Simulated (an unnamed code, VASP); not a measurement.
**KMgF3: VASP beside the unnamed code**

The input INCAR:

```
SYSTEM = KMgF3
ALGO = Normal ; EDIFF = 1E-6
ENCUT = 840 ; GGA = PE
GGA_COMPAT = .FALSE. ; ISIF = 2
ISMEAR = 0 ; LASPH = .TRUE.
LCHARG = .TRUE. ; LELF = .TRUE.
LREAL = .FALSE. ; LVHAR = .TRUE.
LWAVE = .FALSE. ; NBANDS = 51
NELM = 120 ; PREC = Accurate
SIGMA = 0.1
```

KPOINTS

```
k-points
0
G
  6 6 4
  0 0 0
```

Contents of POSCAR:

```
KMgF3
1.0
    5.5588457100      0.0000000000      0.0000000000
   -2.7794228550      4.8141016005      0.0000000000
    0.0000000000      0.0000000000      4.7492092122
K Mg F
2 2 6
Direct
    0.0000000000      0.0000000000      0.5000000000
    0.0000000000      0.0000000000      0.0000000000
    0.3333333333      0.6666666667      0.7500000000
    0.6666666667      0.3333333333      0.2500000000
    0.1460000000      0.2919999999      0.2500000000
    0.8540000000      0.1460000000      0.7500000000
    0.8540000000      0.7080000001      0.7500000000
    0.1460000000      0.8540000000      0.2500000000
    0.7080000001      0.8540000000      0.2500000000
    0.2919999999      0.1460000000      0.7500000000
```

Input for the unnamed code:

```yaml
crystal:
  lattice:
    - [5.55884571, 0.0, 0.0]
    - [-2.779422855, 4.8141016005, 0.0]
    - [0.0, 0.0, 4.7492092122]
  atoms:
    - { symbol: K, position: [0.0, 0.0, 0.5] }
    - { symbol: K, position: [0.0, 0.0, 0.0] }
    - { symbol: Mg, position: [0.3333333333, 0.6666666667, 0.75] }
    - { symbol: Mg, position: [0.6666666667, 0.3333333333, 0.25] }
    - { symbol: F, position: [0.146, 0.2919999999, 0.25] }
    - { symbol: F, position: [0.854, 0.146, 0.75] }
    - { symbol: F, position: [0.854, 0.7080000001, 0.75] }
    - { symbol: F, position: [0.146, 0.854, 0.25] }
    - { symbol: F, position: [0.7080000001, 0.854, 0.25] }
    - { symbol: F, position: [0.2919999999, 0.146, 0.75] }
basis:
  ecutwfc: 420
kpoints:
  mp_grid: { grid: [6, 6, 4] }
hamiltonian:
  xc: pbe
scf:
  occupations: { method: gaussian, width: 0.1 }
  lower_state_search: "off"
output:
  forces: true
  stress: true
  eigenvalues: true
```

Alike in both runs: task single point; functional PBE; k mesh 6 × 6 × 4; occupations gaussian, width 0.1 eV; no spin polarisation.

|  | VASP | unnamed code |
| --- | --- | --- |
| version | VASP 6.6.1 | unnamed code |
| potentials or method | VASP PAW PBE potentials, release 64 (K_sv, Mg_sv, F) | scalar-relativistic, plane waves, PAW |
| plane-wave cutoff (eV) | 840 | 420 |
| valence electrons in the cell | 80 | 80 |

The unnamed code gave:

* gap on the k mesh at the Fermi level (eV): none
* rms of the force components (eV/Å): 6.813

Q: Which values does VASP return?

A: gap on the k mesh at the Fermi level (eV): none; rms of the force components (eV/Å): 7.188.

Atom by atom the forces differ by 0.375 eV/Å (rms over components). A gap of «none» marks a metal or a gap that the smearing closes.

Cost of the runs:

- unnamed code: 11 s of wall time on 1 thread of an Arm Neoverse V1, started by `dft run input.yaml --threads 1 --pin off --max-ram 2560MiB --backend cpu --events-out ev --progress --plain --runs-dir out`.

Each time is that of a single run on a shared host, so it is rough. A run may also have computed things that aren't shown. The unnamed code was a development build.
